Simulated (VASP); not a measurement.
# AgPdO2 in VASP: notebook

The runs below take AgPdO2 through single point, with LDA.

All numbers are computed with VASP 6.6.1; they aren't measurements. Logs are shortened: lines on timing, memory, paths and dates and some standing lists are left out, and cuts for length are marked.

### Step 1. The cell of the first run

Symmetry: Pmmm, No. 47, orthorhombic system. The conventional cell has a = 3.005 Å, b = 3.347 Å, c = 5.423 Å, α = 90.00°, β = 90.00°, γ = 90.00°. Ag (site symmetry mmm) has 4 O at 2.17 Å and 2 Ag at 3.00 Å within 3.1 Å. Within 2.7 Å of Pd (site symmetry mmm) lie 4 O at 2.01 Å. O (site symmetry mm2) has 2 Pd at 2.01 Å and 2 Ag at 2.17 Å and 2 O at 2.67 to 2.75 Å within 2.8 Å.

### Step 2. Single point, LDA

INCAR reads:

```
  ALGO = Normal
  EDIFF = 1E-6
  ENCUT = 520
  GGA = CA
  ISIF = 2
  ISMEAR = -1
  LASPH = True
  LCHARG = False
  LREAL = False
  LWAVE = False
  NBANDS = 24
  NELM = 80
  PREC = Accurate
  SIGMA = 0.05
```

KPOINTS reads:

```
k-points
0
Gamma
  8 7 5
```

POSCAR reads:

```
AgPdO2
1.0
    3.0045097400      0.0000000000      0.0000000000
    0.0000000000      3.3471709200      0.0000000000
    0.0000000000      0.0000000000      5.4231404900
Ag Pd O
1 1 2
Direct
    0.5000000000      0.5000000000      0.5000000000
    0.0000000000      0.0000000000      0.0000000000
    0.5000000000      0.0000000000      0.2460425300
    0.5000000000      0.0000000000      0.7539574700
```

Potentials or basis: VASP PAW LDA potentials, release 64 (Ag, Pd, O).

Command:

```console
$ cat potpaw_LDA.64/Ag/POTCAR potpaw_LDA.64/Pd/POTCAR potpaw_LDA.64/O/POTCAR > POTCAR
$ mpirun -np 1 vasp_std > vasp.out
```

OUTCAR:

```text
EDIFF = 1E-6
   ENCUT = 520
   GGA = CA
   ISIF = 2
   ISMEAR = -1
   LASPH = True
   LREAL = False
   NELM = 80
   PREC = Accurate

 ion  position               nearest neighbor table
   1  0.500  0.500  0.500-   3 2.17   4 2.17   3 2.17   4 2.17   2 3.52   2 3.52   2 3.52   2 3.52
                             2 3.52   2 3.52   2 3.52   2 3.52
   2  0.000  0.000  0.000-   3 2.01   4 2.01   3 2.01   4 2.01   1 3.52   1 3.52   1 3.52   1 3.52
                             1 3.52   1 3.52   1 3.52   1 3.52
   3  0.500  0.000  0.246-   2 2.01   2 2.01   1 2.17   1 2.17
   4  0.500  0.000  0.754-   2 2.01   2 2.01   1 2.17   1 2.17

  LATTYP: Found a simple orthorhombic cell.
 ALAT       =     3.0045097400
 B/A-ratio  =     1.1140489496
 C/A-ratio  =     1.8050001362

  Lattice vectors:

 A1 = (   3.0045097400,   0.0000000000,   0.0000000000)
 A2 = (   0.0000000000,   3.3471709200,   0.0000000000)
 A3 = (   0.0000000000,   0.0000000000,   5.4231404900)

Analysis of symmetry for initial positions (statically):
=====================================================================
 Subroutine PRICEL returns:
 Original cell was already a primitive cell.

 Routine SETGRP: Setting up the symmetry group for a
 simple orthorhombic supercell.

 Subroutine GETGRP returns: Found  8 space group operations
 (whereof  8 operations were pure point group operations)
 out of a pool of  8 trial point group operations.

The static configuration has the point symmetry D_2h.

Analysis of symmetry for dynamics (positions and initial velocities):
=====================================================================
 Subroutine PRICEL returns:
 Original cell was already a primitive cell.

 Routine SETGRP: Setting up the symmetry group for a
 simple orthorhombic supercell.

 Subroutine GETGRP returns: Found  8 space group operations
 (whereof  8 operations were pure point group operations)
 out of a pool of  8 trial point group operations.

The dynamic configuration has the point symmetry D_2h.

 Subroutine INISYM returns: Found  8 space group operations
 (whereof  8 operations are pure point group operations),
 and found     1 'primitive' translations

----------------------------------------------------------------------------------------

                                     Primitive cell

  volume of cell :      54.5384

  direct lattice vectors                    reciprocal lattice vectors
     3.004509740  0.000000000  0.000000000     0.332833003  0.000000000  0.000000000
     0.000000000  3.347170920  0.000000000     0.000000000  0.298759766  0.000000000
     0.000000000  0.000000000  5.423140490     0.000000000  0.000000000  0.184395002

  length of vectors
     3.004509740  3.347170920  5.423140490     0.332833003  0.298759766  0.184395002

  position of ions in fractional coordinates (direct lattice)
     0.500000000  0.500000000  0.500000000
     0.000000000  0.000000000  0.000000000
     0.500000000  0.000000000  0.246042530
     0.500000000  0.000000000  0.753957470

  ion indices of the primitive-cell ions
   primitive index   ion index
                 1           1
                 2           2
                 3           3
                 4           4

----------------------------------------------------------------------------------------

 KPOINTS: k-points

Automatic generation of k-mesh.
 Grid dimensions read from file:
 generate k-points for:    8    7    5

 Generating k-lattice:

  Cartesian coordinates                     Fractional coordinates (reciprocal lattice)
     0.041604125  0.000000000  0.000000000     0.125000000  0.000000000  0.000000000
     0.000000000  0.042679967  0.000000000     0.000000000  0.142857143  0.000000000
     0.000000000  0.000000000  0.036879000     0.000000000  0.000000000  0.200000000

  Length of vectors
     0.041604125  0.042679967  0.036879000

  Shift w.r.t. Gamma in fractional coordinates (k-lattice)
     0.000000000  0.000000000  0.000000000

 Subroutine IBZKPT returns following result:
 ===========================================

 Found     60 irreducible k-points:

 Following reciprocal coordinates:
            Coordinates               Weight
  0.000000  0.000000  0.000000      1.000000
  0.125000  0.000000  0.000000      2.000000
  0.250000  0.000000  0.000000      2.000000
  0.375000  0.000000  0.000000      2.000000
  0.500000  0.000000  0.000000      1.000000
  0.000000  0.142857  0.000000      2.000000
[... 16 lines left out ...]
  0.250000  0.000000  0.200000      4.000000
  0.375000  0.000000  0.200000      4.000000
 [... further k-points ...]
   k-points           NKPTS =     60   k-points in BZ     NKDIM =     60   number of bands    NBANDS=     24
   number of dos      NEDOS =    301   number of ions     NIONS =      4
   total plane-waves  NPLWV =  26880
   dimension x,y,z NGX =    24 NGY =   28 NGZ =   40
   dimension x,y,z NGXF=    48 NGYF=   56 NGZF=   80
   ions per type =               1   1   2
   NGX,Y,Z   is equivalent  to a cutoff of  13.28, 13.91, 12.26 a.u.
   NGXF,Y,Z  is equivalent  to a cutoff of  26.56, 27.81, 24.52 a.u.
 SYSTEM =  unknown system
   PREC   = accura    normal or accurate (medium, high low for compatibility)
   ISTART =      0    job   : 0-new  1-cont  2-samecut
   ICHARG =      2    charge: 1-file 2-atom 10-const
   ISPIN  =      1    spin polarized calculation?
   LNONCOLLINEAR =      F non collinear calculations
   LSORBIT =      F    spin-orbit coupling
   LASPH  =      T    aspherical Exc in radial PAW
   ENCUT  =  520.0 eV  38.22 Ry    6.18 a.u.   5.59  6.22 10.08*2*pi/ulx,y,z
   NELM   =     80;   NELMIN=  2; NELMDL= -5     # of ELM steps
   EDIFF  = 0.1E-05   stopping-criterion for ELM
   LREAL  =      F    real-space projection
   EDIFFG = 0.1E-04   stopping-criterion for IOM
   NSW    =      0    number of steps for IOM
   IBRION =     -1    ionic relax: 0-MD 1-quasi-New 2-CG
   NFREE  =      0    steps in history (QN), initial steepest desc. (CG)
   ISIF   =      2    stress and relaxation
   ISYM   =      2    0-nonsym 1-usesym 2-fastsym
   POTIM  = 0.5000    time-step for ionic-motion
   TEBEG  =    0.0;   TEEND  =   0.0 temperature during run
   PSTRESS=    0.0 pullay stress
   NELECT =      33.0000    total number of electrons
   NUPDOWN=      -1.0000    fix difference up-down
   EMIN   =  10.00;   EMAX   =-10.00  energy-range for DOS
   EFERMI =   0.00;   METHOD = LEGACY
   ISMEAR =    -1;   SIGMA  =   0.05  broadening in eV -4-tet -1-fermi 0-gaus
   EFERMI_NEDOS =   21; number of points for ismear=-14 and -15
   IALGO  =     38    algorithm
   IMIX   =      4    mixing-type and parameters
     AMIX     =   0.40;   BMIX     =  1.00
     AMIX_MAG =   1.60;   BMIX_MAG =  1.00
  volume/ion in A,a.u.               =      13.63        92.01
  Fermi-wavevector in a.u.,A,eV,Ry     =   1.384667  2.616641 26.086489  1.917303
  Thomas-Fermi vector in A             =   2.509150
   LORBIT       =      0    0 simple, 1 ext, 2 COOP (PROOUT), +10 PAW based schemes
   GGA     = CA    functional components
   LHFCALC =     F    Hartree Fock is set to
   AEXX    =    0.0000 exact exchange contribution
   IVDW    =     0    specifies the selected vdW correction
   LEPSILON=     F    determine dielectric tensor
   LRPA    =     F    only Hartree local field effects (RPA)
 non-spin polarized calculation
  energy-cutoff  :      520.00
  volume of cell :       54.54
 maximum number of plane-waves:      1491
 NGX is ok and might be reduce to    24
   NGX = 11   NGY = 13   NGZ = 21

 number of electron      32.9999995 magnetization

 Free energy of the ion-electron system (eV)
  ---------------------------------------------------
  ext. energy  EPLUGINS =         0.00000000
  ---------------------------------------------------
  free energy    TOTEN  =       -22.99119191 eV

  energy without entropy =      -22.97742681  energy(sigma->0) =      -22.98430936

 E-fermi :   5.3298     XC(G=0): -11.7204

 val. band max:        5.3226602254   @ k =   0.0000   0.2857   0.2000
 cond. band min:       5.3431093607   @ k =   0.0000   0.4286   0.2000
 fundamental gap:      0.0204491354
 Fermi energy:         5.3297993136

 k-point     1 :       0.0000    0.0000    0.0000
  band No.  band energies     occupation
      1     -13.7588      2.00000
      2     -12.5894      2.00000
      3      -2.7156      2.00000
      4      -1.1352      2.00000
      5      -0.9933      2.00000
      6       0.5190      2.00000
[... 16 lines left out ...]
     23      18.4944      0.00000
     24      18.9101      0.00000

 k-point     2 :       0.1250    0.0000    0.0000
  band No.  band energies     occupation
      1     -13.6634      2.00000
      2     -12.6316      2.00000
      3      -2.5248      2.00000
      4      -1.1038      2.00000
      5      -0.9356      2.00000
      6       0.5184      2.00000
[... 16 lines left out ...]
     23      18.2016      0.00000
     24      18.9881      0.00000

 k-point     3 :       0.2500    0.0000    0.0000
  band No.  band energies     occupation
      1     -13.4247      2.00000
      2     -12.7330      2.00000
      3      -2.0408      2.00000
      4      -0.9427      2.00000
      5      -0.7904      2.00000
      6      -0.1891      2.00000
[... 16 lines left out ...]
     23      17.9301      0.00000
     24      18.8204      0.00000
[... 514 lines left out ...]
 k-point    23 :       0.2500    0.0000    0.2000
  band No.  band energies     occupation
      1     -13.3664      2.00000
      2     -12.8035      2.00000
      3      -1.9427      2.00000
      4      -0.8293      2.00000
      5      -0.8186      2.00000
      6      -0.2115      2.00000
[... 16 lines left out ...]
     23      17.3064      0.00000
     24      18.9026      0.00000

 k-point    24 :       0.3750    0.0000    0.2000
  band No.  band energies     occupation
      1     -13.1901      2.00000
      2     -12.8138      2.00000
      3      -1.6065      2.00000
      4      -1.0538      2.00000
      5      -0.7681      2.00000
      6      -0.3585      2.00000
[... 16 lines left out ...]
     23      16.2625      0.00000
     24      18.7319      0.00000

 [... further k-points ...]

------------------------ aborting loop because EDIFF is reached ----------------------------------------

  FORCE on cell =-STRESS in cart. coord.  units (eV):
  Direction    XX          YY          ZZ          XY          YZ          ZX
  --------------------------------------------------------------------------------------
  -------------------------------------------------------------------------------------
  Total       -2.6784282     -2.2095090     -3.1918406      0.0000000      0.0000000      0.0000000
  in kB      -78.6843254    -64.9088628    -93.7668704      0.0000000      0.0000000      0.0000000
  external PRESSURE =     -79.1200195 kB  Pullay stress =       0.0000000 kB

 VOLUME and BASIS-vectors are now :
 -----------------------------------------------------------------------------
  energy-cutoff  :      520.00
  volume of cell :       54.54
      direct lattice vectors                 reciprocal lattice vectors
     3.004509740  0.000000000  0.000000000     0.332833003  0.000000000  0.000000000
     0.000000000  3.347170920  0.000000000     0.000000000  0.298759766  0.000000000
     0.000000000  0.000000000  5.423140490     0.000000000  0.000000000  0.184395002

 POSITION                                       TOTAL-FORCE (eV/Angst)
 -----------------------------------------------------------------------------------
      1.50225      1.67359      2.71157         0.000000     -0.000000     -0.000000
      0.00000      0.00000      0.00000         0.000000     -0.000000     -0.000000
      1.50225      0.00000      1.33432         0.000000     -0.000000     -0.204265
      1.50225      0.00000      4.08882         0.000000      0.000000      0.204265
 -----------------------------------------------------------------------------------
    total drift:                                0.000000      0.000000     -0.000000

  FREE ENERGIE OF THE ION-ELECTRON SYSTEM (eV)
  ---------------------------------------------------
  free  energy   TOTEN  =       -22.9911919060 eV

  energy  without entropy=      -22.9774268094  energy(sigma->0) =      -22.98430936
```

Wall time 63 s (1 thread of Intel Xeon Platinum 8259CL at 2.50GHz (Skylake/Cascade Lake), shared host); peak memory 0.21 GiB.

Results:

- Free energy: -22.9912 eV
- Pressure: -7.9 GPa
- Largest force: 0.204 eV/Å
- Band gap on the k mesh: zero (an odd number of electrons rules out a gap without spin polarisation)

Forces in eV/Å, atoms in the order of the input:
```
Ag   0.000  0.000  0.000
Pd   0.000  0.000  0.000
O    0.000  0.000 -0.204
O    0.000  0.000  0.204
```

Stress tensor (GPa, compression positive):
```
-7.87  0.00  0.00
 0.00 -6.49  0.00
 0.00  0.00 -9.38
```

Caveat: the cell stands under tension; an odd number of electrons without spin polarisation forces a metal; a magnetic or distorted state may lie lower.

### Step 3. Single point, LDA (shortest bond scaled by 1.12)

INCAR reads:

```
PREC = Accurate
ENCUT = 520
EDIFF = 1E-6
ISMEAR = -1
SIGMA = 0.05
LREAL = F
LASPH = T
NELM = 80
ALGO = Normal
ISIF = 2
LWAVE = F
LCHARG = F
GGA = CA
NBANDS = 24
```

KPOINTS reads:

```
regular mesh
0
Gamma
  8 7 5
```

POSCAR reads:

```
AgPdO2
1.0
    3.0045097400      0.0000000000      0.0000000000
    0.0000000000      3.3471709200      0.0000000000
    0.0000000000      0.0000000000      5.4231404900
Ag Pd O
1 1 2
Direct
    0.5000000000      0.5000000000      0.5000000000
    0.0300000000      0.0000000000     -0.0147625518
    0.4700000000      0.0000000000      0.2608050818
    0.5000000000      0.0000000000      0.7539574700
```

Potentials or basis: VASP PAW LDA potentials, release 64 (Ag, Pd, O).

Command:

```console
$ cat potpaw_LDA.64/Ag/POTCAR potpaw_LDA.64/Pd/POTCAR potpaw_LDA.64/O/POTCAR > POTCAR
$ mpirun -np 1 vasp_std > vasp.out
```

Run time: 92 s. Hardware: 1 thread of Intel Xeon Platinum 8259CL at 2.50GHz (Skylake/Cascade Lake), shared host; peak memory 0.23 GiB.

Results (log left out):

- Free energy: -22.6553 eV
- Pressure: -6.0 GPa
- Largest force: 3.224 eV/Å
- Band gap on the k mesh: zero (an odd number of electrons rules out a gap without spin polarisation)

Forces on the atoms (eV/Å):
```
Ag  -0.196  0.000 -0.013
Pd  -2.366  0.000  2.190
O    1.151  0.000 -1.246
O    1.411  0.000 -0.931
```

Stress tensor (GPa, compression positive):
```
-5.89  0.00 -0.32
 0.00 -5.16  0.00
-0.32  0.00 -6.94
```

Levels at points of the mesh, in eV from the Fermi level:
```
           k point  band 12  band 13  band 14  band 15  band 16  band 17  band 18  band 19  band 20  band 21
(0.00, 0.00, 0.00)    -2.47    -2.39    -2.18    -1.66    -1.10     1.03     1.40     1.99     5.23     7.47
(0.50, 0.00, 0.00)    -2.39    -2.07    -1.70    -1.27    -0.84     0.39     1.61     4.12     5.53     6.89
```

Caveat: the cell differs from its parent crystal (shortest bond scaled by 1.12); the cell stands under tension; an odd number of electrons without spin polarisation forces a metal; a magnetic or distorted state may lie lower.

[end of part 1 of 2]

The gap in the log of VASP goes by the Fermi energy; the results here count the filled bands.